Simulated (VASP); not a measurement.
Input of a VASP 6.6.1 run:

File INCAR:

```
PREC = Accurate
ENCUT = 600
EDIFF = 1E-6
ISMEAR = 0
SIGMA = 0.02
LREAL = F
LASPH = T
NELM = 120
ALGO = Normal
ISIF = 2
LWAVE = F
LCHARG = F
NBANDS = 28
GGA_COMPAT = F
```

The input KPOINTS:

```
Automatic mesh
0
Gamma
  6 6 6
```

Contents of POSCAR:

```
BaZrO3
1.0
    4.1475222360      0.0000000000      0.0000000000
    0.0000000000      4.1475222360      0.0000000000
    0.0000000000      0.0000000000      4.1475222360
Ba O Zr
1 3 1
Direct
    0.0000000000      0.0000000000      0.0000000000
    0.5000000000      0.5000000000      0.0000000000
    0.0000000000      0.5000000000      0.5000000000
    0.5000000000      0.0000000000      0.5000000000
    0.5000000000      0.5000000000      0.5000000000
```

Potentials or basis: VASP PAW LDA potentials, release 64 (Ba_sv, O, Zr_sv).

The run is started by

```bash
$ cat potpaw_LDA.64/Ba_sv/POTCAR potpaw_LDA.64/O/POTCAR potpaw_LDA.64/Zr_sv/POTCAR > POTCAR
$ mpirun -np 1 vasp_std > vasp.out
```

Problem. Predict the pressure.

Solution. 1.3 GPa.

Problem. What does it give for the band gap on the k mesh?

Solution. 3.13 eV (least direct gap 3.31 eV).

Caveat: spin-orbit coupling is left out, which moves the levels of the heavy elements. A k mesh can miss the band edges.

Time and hardware: the LDA single point behind this (5 atoms in its input) took 34 s of wall time on one MPI rank of Intel Xeon 8481C. The host was shared with other jobs.
